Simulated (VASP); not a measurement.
Input of a VASP 6.6.1 run:

File INCAR:

```
SYSTEM = Ti4Mo
PREC     = Accurate       ! precision mode
ENCUT    = 500            ! plane-wave cutoff, eV
EDIFF    = 1E-6           ! SCF threshold, eV
ISMEAR   = 0              ! smearing method
SIGMA    = 0.2            ! smearing width, eV
LREAL    = .FALSE.        ! projectors in reciprocal space
LASPH    = .TRUE.         ! aspherical terms in the spheres
NELM     = 120            ! most SCF steps
ALGO     = Normal         ! electronic algorithm
ISIF     = 2              ! what is computed and relaxed
LWAVE    = .FALSE.        ! write WAVECAR
LCHARG   = .FALSE.        ! write CHGCAR
GGA      = PE             ! functional
NBANDS   = 39             ! bands
GGA_COMPAT= .FALSE.
```

KPOINTS

```
regular mesh
0
G
  4 4 4
  0 0 0
```

POSCAR

```
Ti4Mo
1.0
   -2.9436084911      2.9436084911      2.9436084911
    2.9436084911     -2.9436084911      2.9436084911
    2.9436084911      2.9436084911     -2.9436084911
Ti Mo
4 1
Direct
    0.4991125983      0.4991125983      0.4991125983
    0.5008874017      0.0000000000      0.0000000000
    0.0000000000      0.0000000000      0.5008874017
    0.0000000000      0.5008874017      0.0000000000
    0.0000000000      0.0000000000      0.0000000000
```

Potentials or basis: VASP PAW PBE potentials, release 64 (Ti_sv, Mo_sv).

The run is started by

```console
$ cat potpaw_PBE.64/Ti_sv/POTCAR potpaw_PBE.64/Mo_sv/POTCAR > POTCAR
$ mpirun -np 1 vasp_std > vasp.out
```

Problem. What does it give for the band gap on the k mesh?

Solution. Zero (bands 31 and 32 overlap by 1.08 eV).

Problem. Estimate the pressure.

Solution. 0.6 GPa.

Forces on the atoms (eV/Å):
```
Ti   0.014  0.014  0.014
Ti   0.014 -0.014 -0.014
Ti  -0.014 -0.014  0.014
Ti  -0.014  0.014 -0.014
Mo   0.000  0.000  0.000
```

Caveat: the k points lie up to 0.38 Å⁻¹ apart, too coarse for converged energies and pressures of a metal.

Run time: the PBE single point behind this (5 atoms in its input) took 51 s of wall time on one MPI rank of Intel Xeon 8481C. The host was shared with other jobs, which can slow a run.
